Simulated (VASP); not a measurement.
Here is a VASP 6.6.1 calculation.

Contents of INCAR:

```
SYSTEM = ZnO
ALGO = Normal
EDIFF = 1E-6
ENCUT = 600
GGA = RP
GGA_COMPAT = .FALSE.
ISIF = 2
ISMEAR = -1
LASPH = .TRUE.
LCHARG = .FALSE.
LREAL = .FALSE.
LWAVE = .FALSE.
NBANDS = 26
NELM = 120
PREC = Accurate
SIGMA = 0.1
```

KPOINTS

```
k-points
0
G
  7 7 4
  0 0 0
```

File POSCAR:

```
ZnO
1.0
    3.3179017513      0.0000000000      0.0000000000
   -1.6589508757      2.8733872039      0.0000000000
    0.0000000000      0.0000000000      5.3513166435
Zn O
2 2
Direct
    0.3333333333      0.6666666667      0.4998206942
    0.6666666667      0.3333333333     -0.0001793058
    0.6666666667      0.3333333333      0.3791893058
    0.3333333333      0.6666666667      0.8791893058
```

Potentials or basis: VASP PAW PBE potentials, release 64 (Zn, O).

Run with:

```bash
$ cat potpaw_PBE.64/Zn/POTCAR potpaw_PBE.64/O/POTCAR > POTCAR
$ mpirun -np 1 vasp_std > vasp.out
```

(1) What does it give for the pressure?

(2) Estimate the band gap on the k mesh.

## Answers

(1) 0.8 GPa.

(2) 0.78 eV.

Caveat: semilocal functionals underestimate gaps, and a narrow one can read as zero; the PAW data sets were made with another functional, which shifts forces and pressure a little.

**Experimental background.**

From “Electronic structure of alkaline earth and post-transition metal oxides”, 2009, arxiv:0908.1581, for a bulk crystal of ZnO: band gap 3.37 eV.

A measured gap of ZnO is 3.37 eV (quoted in “Electronic structure of alkaline earth and post-transition metal oxides”, 2009, arxiv:0908.1581); the calculated 0.78 eV misses it by -2.59 eV. So large a miss can be the level of theory's own, or it may mean another phase, state or a wrong row. The value is that of RPBE, without temperature or zero-point motion. Semilocal functionals fall short of measured gaps as a rule.

Cost: the RPBE single point behind this (4 atoms in its input) took 36 s of wall time on one MPI rank of Intel Xeon (Emerald Rapids). The host was shared with other jobs.
